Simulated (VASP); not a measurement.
Write the native input for VASP 6.6.1 that does the following.

| Quantity | Value |
| --- | --- |
| Task | relaxation of shape and atoms at fixed volume |
| Functional | PBE |
| Potentials or basis | VASP PAW PBE potentials, release 64 (Al, In_d, As) |
| Cutoff | 600 eV |
| k mesh | 8 × 8 × 4 |
| Occupations | gaussian, width 0.02 eV |
| Spin | no spin polarisation |
| Dipole correction | no |
| Further INCAR settings | ALGO = Normal; EDIFF = 1e-07; IBRION = 2; EDIFFG = -0.01; NSW = 50; ISIF = 4 |

The structure of Al3InAs4 lies in POSCAR:

```
Al3InAs4
1.0
    4.0412870382      0.0000000000      0.0000000000
    0.0000000000      4.0412870382      0.0000000000
    0.0000000000      0.0000000000     11.4528134325
Al In As
3 1 4
Direct
    0.0000000000      0.0000000000      0.7407558072
    0.5000000000      0.5000000000      0.5000000000
    0.0000000000      0.0000000000      0.2592441928
    0.5000000000      0.5000000000      0.0000000000
    0.5000000000      0.0000000000      0.6203568280
    0.0000000000      0.5000000000      0.3796431720
    0.5000000000      0.0000000000      0.1408975354
    0.0000000000      0.5000000000      0.8591024646
```

One way to write it, as run:

INCAR

```
PREC = Accurate
ENCUT = 600
EDIFF = 1E-7
ISMEAR = 0
SIGMA = 0.02
LREAL = F
LASPH = T
NELM = 60
ALGO = Normal
ISIF = 4
LWAVE = F
LCHARG = F
GGA = PE
IBRION = 2
NSW = 50
EDIFFG = -0.01
```

KPOINTS

```
regular mesh
0
Gamma
  8 8 4
```

Potentials or basis: VASP PAW PBE potentials, release 64 (Al, In_d, As).

Command:

```sh
$ cat potpaw_PBE.64/Al/POTCAR potpaw_PBE.64/In_d/POTCAR potpaw_PBE.64/As/POTCAR > POTCAR
$ mpirun -np 1 vasp_std > vasp.out
```

Results of the run:

| Item | Value |
| --- | --- |
| Energy gained by relaxing | 0.0 meV/atom |
| Ionic steps | 2 |
| Pressure after relaxing | 4.6 GPa |
| Largest force after relaxing | 0.006 eV/Å |
| Band gap on the k mesh | 1.36 eV (least direct gap 1.38 eV) |

Caveat: spin-orbit coupling is left out, which moves the levels of the heavy elements.

Wall time 6.2 min on 1 thread of Intel Xeon 6975P-C (shared host), peak memory 0.5 GiB.
